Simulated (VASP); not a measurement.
# Ge2As (P-3m1) in VASP: notebook

Runs on Ge2As. Level: PBE. Tasks: single point, relaxation of cell and atoms.

Program: VASP 6.6.1. These are calculated values, not measurements. Logs are shortened: lines on timing, memory, paths and dates and some standing lists are left out, and cuts for length are marked.

## (1) The cell of the first run

Symmetry: P-3m1, No. 164, trigonal system. Conventional cell: a = 3.937 Å, b = 3.937 Å, c = 11.148 Å, α = 90.00°, β = 90.00°, γ = 120.00°. Ge (site symmetry 3m) has 4 Ge at 2.43 to 2.49 Å within 3.2 Å. Ge (site symmetry 3m) has 1 Ge at 2.49 Å and 3 As at 2.52 Å within 3.3 Å. Within 3.3 Å of As (site symmetry 3m) lie 3 Ge at 2.52 Å.

## (2) Single point, PBE

INCAR reads:

```
PREC     = Accurate       # precision mode
ENCUT    = 500            # plane-wave cutoff, eV
EDIFF    = 1E-6           # SCF threshold, eV
ISMEAR   = 0              # smearing method
SIGMA    = 0.2            # smearing width, eV
LREAL    = False          # projectors in reciprocal space
LASPH    = True           # aspherical terms in the spheres
NELM     = 120            # most SCF steps
ALGO     = Normal         # electronic algorithm
ISIF     = 2              # what is computed and relaxed
LWAVE    = False          # write WAVECAR
LCHARG   = True           # write CHGCAR
GGA      = PE             # functional
LELF     = True           # ELF
LVHAR    = True         
NBANDS   = 42             # bands
GGA_COMPAT= False
```

KPOINTS reads:

```
regular mesh
0
Gamma
  5 5 2
```

POSCAR reads:

```
Ge2As
1.0
    3.9373969067      0.0000000000      0.0000000000
   -1.9686984534      3.4098857460      0.0000000000
    0.0000000000      0.0000000000     11.1477682838
Ge As
4 2
Direct
    0.3333333333      0.6666666667      0.9613375468
    0.6666666667      0.3333333333      0.0386624532
    0.3333333333      0.6666666667      0.7378743840
    0.6666666667      0.3333333333      0.2621256160
    0.3333333333      0.6666666667      0.3599921841
    0.6666666667      0.3333333333      0.6400078159
```

Potentials or basis: VASP PAW PBE potentials, release 64 (Ge_d, As).

Started as:

```console
> cat potpaw_PBE.64/Ge_d/POTCAR potpaw_PBE.64/As/POTCAR > POTCAR
> mpirun -np 1 vasp_std > vasp.out
```

OUTCAR:

```text
PREC = Accurate
   ENCUT = 500
   EDIFF = 1E-6
   ISMEAR = 0
   LREAL = False
   LASPH = True
   NELM = 120
   ISIF = 2
   GGA = PE

 ion  position               nearest neighbor table
   1  0.333  0.667  0.961-   2 2.43   2 2.43   2 2.43   3 2.49
   2  0.667  0.333  0.039-   1 2.43   1 2.43   1 2.43   4 2.49
   3  0.333  0.667  0.738-   1 2.49   6 2.52   6 2.52   6 2.52
   4  0.667  0.333  0.262-   2 2.49   5 2.52   5 2.52   5 2.52
   5  0.333  0.667  0.360-   4 2.52   4 2.52   4 2.52
   6  0.667  0.333  0.640-   3 2.52   3 2.52   3 2.52

  LATTYP: Found a hexagonal cell.
 ALAT       =     3.9373969067
 C/A-ratio  =     2.8312533758

  Lattice vectors:

 A1 = (   3.9373969067,   0.0000000000,   0.0000000000)
 A2 = (  -1.9686984534,   3.4098857460,   0.0000000000)
 A3 = (   0.0000000000,   0.0000000000,  11.1477682838)

Analysis of symmetry for initial positions (statically):
=====================================================================
 Subroutine PRICEL returns:
 Original cell was already a primitive cell.

 Routine SETGRP: Setting up the symmetry group for a
 hexagonal supercell.

 Subroutine GETGRP returns: Found 12 space group operations
 (whereof 12 operations were pure point group operations)
 out of a pool of 24 trial point group operations.

The static configuration has the point symmetry D_3d.

Analysis of symmetry for dynamics (positions and initial velocities):
=====================================================================
 Subroutine PRICEL returns:
 Original cell was already a primitive cell.

 Routine SETGRP: Setting up the symmetry group for a
 hexagonal supercell.

 Subroutine GETGRP returns: Found 12 space group operations
 (whereof 12 operations were pure point group operations)
 out of a pool of 24 trial point group operations.

The dynamic configuration has the point symmetry D_3d.

 Subroutine INISYM returns: Found 12 space group operations
 (whereof 12 operations are pure point group operations),
 and found     1 'primitive' translations

----------------------------------------------------------------------------------------

                                     Primitive cell

  volume of cell :     149.6708

  direct lattice vectors                    reciprocal lattice vectors
     3.937396907  0.000000000  0.000000000     0.253974904  0.146632479  0.000000000
    -1.968698453  3.409885746  0.000000000     0.000000000  0.293264958  0.000000000
     0.000000000  0.000000000 11.147768284     0.000000000  0.000000000  0.089704053

  length of vectors
     3.937396907  3.937396907 11.147768284     0.293264958  0.293264958  0.089704053

  position of ions in fractional coordinates (direct lattice)
     0.333333333  0.666666667  0.961337547
     0.666666667  0.333333333  0.038662453
     0.333333333  0.666666667  0.737874384
     0.666666667  0.333333333  0.262125616
     0.333333333  0.666666667  0.359992184
     0.666666667  0.333333333  0.640007816

  ion indices of the primitive-cell ions
   primitive index   ion index
                 1           1
                 2           2
                 3           3
                 4           4
                 5           5
                 6           6

----------------------------------------------------------------------------------------

 KPOINTS: regular mesh

Automatic generation of k-mesh.
 Grid dimensions read from file:
 generate k-points for:    5    5    2

 Generating k-lattice:

  Cartesian coordinates                     Fractional coordinates (reciprocal lattice)
     0.050794981  0.029326496  0.000000000     0.200000000 -0.000000000  0.000000000
     0.000000000  0.058652992  0.000000000     0.000000000  0.200000000  0.000000000
     0.000000000  0.000000000  0.044852027     0.000000000  0.000000000  0.500000000

  Length of vectors
     0.058652992  0.058652992  0.044852027

  Shift w.r.t. Gamma in fractional coordinates (k-lattice)
     0.000000000  0.000000000  0.000000000

 Subroutine IBZKPT returns following result:
 ===========================================

 Found     10 irreducible k-points:

 Following reciprocal coordinates:
            Coordinates               Weight
  0.000000  0.000000  0.000000      1.000000
  0.200000  0.000000  0.000000      6.000000
  0.400000  0.000000  0.000000      6.000000
  0.200000  0.200000  0.000000      6.000000
  0.400000  0.200000  0.000000      6.000000
  0.000000  0.000000  0.500000      1.000000
  0.200000  0.000000  0.500000      6.000000
  0.400000  0.000000  0.500000      6.000000
  0.200000  0.200000  0.500000      6.000000
  0.400000  0.200000  0.500000      6.000000
   k-points           NKPTS =     10   k-points in BZ     NKDIM =     10   number of bands    NBANDS=     42
   number of dos      NEDOS =    301   number of ions     NIONS =      6
   total plane-waves  NPLWV =  75600
   dimension x,y,z NGX =    30 NGY =   30 NGZ =   84
   dimension x,y,z NGXF=    60 NGYF=   60 NGZF=  168
   ions per type =               4   2
   NGX,Y,Z   is equivalent  to a cutoff of  12.67, 12.67, 12.53 a.u.
   NGXF,Y,Z  is equivalent  to a cutoff of  25.33, 25.33, 25.05 a.u.
 SYSTEM =  unknown system
   PREC   = accura    normal or accurate (medium, high low for compatibility)
   ISTART =      0    job   : 0-new  1-cont  2-samecut
   ICHARG =      2    charge: 1-file 2-atom 10-const
   ISPIN  =      1    spin polarized calculation?
   LNONCOLLINEAR =      F non collinear calculations
   LSORBIT =      F    spin-orbit coupling
   LASPH  =      T    aspherical Exc in radial PAW
   ENCUT  =  500.0 eV  36.75 Ry    6.06 a.u.   7.18  7.18 20.32*2*pi/ulx,y,z
   NELM   =    120;   NELMIN=  2; NELMDL= -5     # of ELM steps
   EDIFF  = 0.1E-05   stopping-criterion for ELM
   LREAL  =      F    real-space projection
   EDIFFG = 0.1E-04   stopping-criterion for IOM
   NSW    =      0    number of steps for IOM
   IBRION =     -1    ionic relax: 0-MD 1-quasi-New 2-CG
   NFREE  =      0    steps in history (QN), initial steepest desc. (CG)
   ISIF   =      2    stress and relaxation
   ISYM   =      2    0-nonsym 1-usesym 2-fastsym
   POTIM  = 0.5000    time-step for ionic-motion
   TEBEG  =    0.0;   TEEND  =   0.0 temperature during run
   PSTRESS=    0.0 pullay stress
   NELECT =      66.0000    total number of electrons
   NUPDOWN=      -1.0000    fix difference up-down
   EMIN   =  10.00;   EMAX   =-10.00  energy-range for DOS
   EFERMI =   0.00;   METHOD = LEGACY
   ISMEAR =     0;   SIGMA  =   0.20  broadening in eV -4-tet -1-fermi 0-gaus
   EFERMI_NEDOS =   21; number of points for ismear=-14 and -15
   IALGO  =     38    algorithm
   IMIX   =      4    mixing-type and parameters
     AMIX     =   0.40;   BMIX     =  1.00
     AMIX_MAG =   1.60;   BMIX_MAG =  1.00
  volume/ion in A,a.u.               =      24.95       168.34
  Fermi-wavevector in a.u.,A,eV,Ry     =   1.246074  2.354738 21.125771  1.552700
  Thomas-Fermi vector in A             =   2.380268
   LORBIT       =      0    0 simple, 1 ext, 2 COOP (PROOUT), +10 PAW based schemes
   GGA     = PE    functional components
   LHFCALC =     F    Hartree Fock is set to
   AEXX    =    0.0000 exact exchange contribution
   IVDW    =     0    specifies the selected vdW correction
   LEPSILON=     F    determine dielectric tensor
   LRPA    =     F    only Hartree local field effects (RPA)
 non-spin polarized calculation
 Gauss-broadening in eV      SIGMA  =   0.20
  energy-cutoff  :      500.00
  volume of cell :      149.67
 maximum number of plane-waves:      3818
 NGX is ok and might be reduce to    30

 number of electron      66.0000021 magnetization

 Free energy of the ion-electron system (eV)
  ---------------------------------------------------
  ext. energy  EPLUGINS =         0.00000000
  ---------------------------------------------------
  free energy    TOTEN  =       -27.23110170 eV

  energy without entropy =      -27.22517779  energy(sigma->0) =      -27.22813975

 E-fermi :   3.9019     XC(G=0):  -9.3378

 val. band max:        3.6848173359   @ k =   0.0000   0.0000   0.5000
 cond. band min:       4.1284247622   @ k =   0.0000   0.0000   0.5000
 fundamental gap:      0.4436074263
 Fermi energy:         3.9019310498

 k-point     1 :       0.0000    0.0000    0.0000
  band No.  band energies     occupation
      1     -20.9339      2.00000
      2     -20.9339      2.00000
      3     -20.9092      2.00000
      4     -20.9092      2.00000
      5     -20.9083      2.00000
      6     -20.9083      2.00000
[... 34 lines left out ...]
     41       7.8186      0.00000
     42       8.0906      0.00000

 k-point     2 :       0.2000    0.0000    0.0000
  band No.  band energies     occupation
      1     -20.9333      2.00000
      2     -20.9331      2.00000
      3     -20.9110      2.00000
      4     -20.9100      2.00000
      5     -20.9079      2.00000
      6     -20.9070      2.00000
[... 34 lines left out ...]
     41       8.1766      0.00000
     42       9.0035      0.00000

 k-point     3 :       0.4000    0.0000    0.0000
  band No.  band energies     occupation
      1     -20.9324      2.00000
      2     -20.9319      2.00000
      3     -20.9138      2.00000
      4     -20.9127      2.00000
      5     -20.9062      2.00000
      6     -20.9055      2.00000
[... 34 lines left out ...]
     41       8.4110      0.00000
     42       9.7924      0.00000

 k-point     4 :       0.2000    0.2000    0.0000
  band No.  band energies     occupation
      1     -20.9322      2.00000
      2     -20.9322      2.00000
      3     -20.9128      2.00000
      4     -20.9119      2.00000
      5     -20.9069      2.00000
      6     -20.9063      2.00000
[... 214 lines left out ...]
     41       9.0701      0.00000
     42       9.9292      0.00000

 k-point     9 :       0.2000    0.2000    0.5000
  band No.  band energies     occupation
      1     -20.9322      2.00000
      2     -20.9322      2.00000
      3     -20.9128      2.00000
      4     -20.9118      2.00000
      5     -20.9069      2.00000
      6     -20.9063      2.00000
[... 34 lines left out ...]
     41       8.5882      0.00000
     42       8.9828      0.00000

 k-point    10 :       0.4000    0.2000    0.5000
  band No.  band energies     occupation
      1     -20.9317      2.00000
      2     -20.9314      2.00000
      3     -20.9136      2.00000
      4     -20.9129      2.00000
      5     -20.9068      2.00000
      6     -20.9062      2.00000
[... 34 lines left out ...]
     41       9.0180      0.00000
     42       9.5532      0.00000

------------------------ aborting loop because EDIFF is reached ----------------------------------------

  FORCE on cell =-STRESS in cart. coord.  units (eV):
  Direction    XX          YY          ZZ          XY          YZ          ZX
  --------------------------------------------------------------------------------------
  -------------------------------------------------------------------------------------
  Total       -0.0809478     -0.0809478      0.2516888      0.0000000      0.0000000     -0.0000000
  in kB       -0.8665202     -0.8665202      2.6942476      0.0000000      0.0000000     -0.0000000
  external PRESSURE =       0.3204024 kB  Pullay stress =       0.0000000 kB

 VOLUME and BASIS-vectors are now :
 -----------------------------------------------------------------------------
  energy-cutoff  :      500.00
  volume of cell :      149.67
      direct lattice vectors                 reciprocal lattice vectors
     3.937396907  0.000000000  0.000000000     0.253974904  0.146632479  0.000000000
    -1.968698453  3.409885746  0.000000000     0.000000000  0.293264958  0.000000000
     0.000000000  0.000000000 11.147768284     0.000000000  0.000000000  0.089704053

 POSITION                                       TOTAL-FORCE (eV/Angst)
 -----------------------------------------------------------------------------------
     -0.00000      2.27326     10.71677         0.000000      0.000000      0.012825
      1.96870      1.13663      0.43100         0.000000     -0.000000     -0.012825
     -0.00000      2.27326      8.22565        -0.000000      0.000000      0.021736
      1.96870      1.13663      2.92212         0.000000      0.000000     -0.021736
     -0.00000      2.27326      4.01311         0.000000     -0.000000      0.035051
      1.96870      1.13663      7.13466        -0.000000      0.000000     -0.035051
 -----------------------------------------------------------------------------------
    total drift:                                0.000000      0.000000      0.000000

  FREE ENERGIE OF THE ION-ELECTRON SYSTEM (eV)
  ---------------------------------------------------
  free  energy   TOTEN  =       -27.2311017037 eV

  energy  without entropy=      -27.2251777889  energy(sigma->0) =      -27.22813975
```

It took 1.7 min on 1 thread of Intel Xeon 8481C, shared host; peak memory 0.27 GiB.

Results:

```
Free energy            : -27.2311 eV
Pressure               : 0.0 GPa
Largest force          : 0.035 eV/Å
Band gap on the k mesh : 0.44 eV
```

Forces on the atoms (eV/Å):
```
Ge   0.000  0.000  0.013
Ge   0.000  0.000 -0.013
Ge   0.000  0.000  0.022
Ge   0.000  0.000 -0.022
As   0.000  0.000  0.035
As   0.000  0.000 -0.035
```

Levels at points of the mesh, in eV from the valence-band top:
```tsv
k point	band 31	band 32	band 33	band 34	band 35	band 36
(0.00, 0.00, 0.00)	-0.80	-0.06	-0.06	0.80	0.87	1.92
(0.00, 0.00, 0.50)	-0.01	-0.01	0.00	0.44	1.26	1.42
```

Caveat: this functional lacks dispersion, which binds layers or chains, so the pressure and a relaxed spacing across them are unreliable.

## (3) Relaxation of cell and atoms, PBE

INCAR reads:

```
  ALGO = Normal
  EDIFF = 1E-7
  EDIFFG = -0.08
  ENCUT = 500
  GGA = PE
  GGA_COMPAT = False
  IBRION = 2
  ISIF = 3
  ISMEAR = 0
  LASPH = True
  LCHARG = False
  LREAL = False
  LWAVE = False
  NELM = 120
  NELMIN = 4
  NSW = 36
  PREC = Accurate
  SIGMA = 0.2
```

KPOINTS reads:

```
k-points
0
Gamma
  6 6 4
```

POSCAR reads:

```
Ge2As
1.0
    3.8200000000      0.0000000000      0.0000000000
   -1.9100000000      3.3082170400      0.0000000000
    0.0000000000      0.0000000000      4.7000000000
Ge As
2 1
Direct
    0.6666666700      0.3333333300      0.7000000000
    0.3333333300      0.6666666700      0.3000000000
    0.0000000000      0.0000000000      0.0000000000
```

Potentials or basis: VASP PAW PBE potentials, release 64 (Ge_d, As).

Started as:

```console
> cat potpaw_PBE.64/Ge_d/POTCAR potpaw_PBE.64/As/POTCAR > POTCAR
> mpirun -np 1 vasp_std > vasp.out
```

Wall time 89 s (1 thread of Intel Xeon 8481C, shared host); peak memory 0.19 GiB.

The run converged. Its results:

| Quantity | Value |
| --- | --- |
| Free energy | -13.3179 eV |
| Relaxed volume | 20.18 Å³/atom |
| Relaxed cell | a = 3.815 Å, b = 3.815 Å, c = 4.803 Å, α = 90.00°, β = 90.00°, γ = 120.00° |
| Space group after relaxing (to 0.1 Å) | P-3m1 (No. 164) |
| Energy gained by relaxing | 40.0 meV/atom |
| Ionic steps | 5 |
| Pressure after relaxing | 0.2 GPa |
| Largest force after relaxing | 0.070 eV/Å |
| Band gap on the k mesh | zero (an odd number of electrons rules out a gap without spin polarisation) |

Forces in eV/Å, atoms in the order of the input:
```
Ge   0.000  0.000 -0.070
Ge   0.000  0.000  0.070
As   0.000  0.000  0.000
```

Stress tensor (GPa, compression positive):
```
 0.46  0.00  0.00
 0.00  0.46  0.00
 0.00  0.00 -0.23
```

The path:
| step | energy change (eV) | largest force (eV/Å) | pressure (GPa) | volume (Å³) |
| --- | --- | --- | --- | --- |
| 1 | 0.0000 | 1.0015 | 3.57 | 59.40 |
| 2 | -0.0824 | 0.3377 | -1.86 | 63.27 |
| 3 | -0.0829 | 0.3782 | -1.57 | 62.98 |
| 4 | -0.1083 | 0.2383 | -0.83 | 61.87 |
| 5 | -0.1199 | 0.0697 | 0.23 | 60.55 |

Final structure:
```cif
data_structure
_symmetry_space_group_name_H-M 'P 1'
_symmetry_Int_Tables_number 1
_cell_length_a 3.8153
_cell_length_b 3.8153
_cell_length_c 4.8028
_cell_angle_alpha 90.000
_cell_angle_beta 90.000
_cell_angle_gamma 120.000
_cell_volume 60.55
loop_
_atom_site_label
_atom_site_type_symbol
_atom_site_fract_x
_atom_site_fract_y
_atom_site_fract_z
_atom_site_occupancy
Ge1 Ge 0.66667 0.33333 0.67827 1
Ge2 Ge 0.33333 0.66667 0.32173 1
As1 As 0.00000 0.00000 0.00000 1
```

Levels at points of the mesh, in eV from the Fermi level:
```csv
k point,band 12,band 13,band 14,band 15,band 16,band 17,band 18,band 19,band 20
"(0.00, 0.00, 0.00)",-7.73,-7.15,-0.79,-0.79,0.64,0.64,1.10,1.89,5.75
"(0.50, 0.00, 0.00)",-9.67,-6.06,-3.35,-3.11,-2.88,-2.13,2.85,3.12,3.50
"(0.00, 0.00, 0.50)",-11.07,-2.27,-0.80,-0.72,-0.72,2.26,2.26,2.43,2.43
"(0.50, 0.00, 0.50)",-8.42,-8.39,-5.98,-2.11,-0.67,-0.63,-0.62,4.73,4.91
```

Caveat: an odd number of electrons without spin polarisation forces a metal; a magnetic or distorted state may lie lower; the relaxation stopped at a loose force limit of 0.08 eV/Å, so its end isn't a converged minimum.

The gap in the log of VASP goes by the Fermi energy; the results here count the filled bands.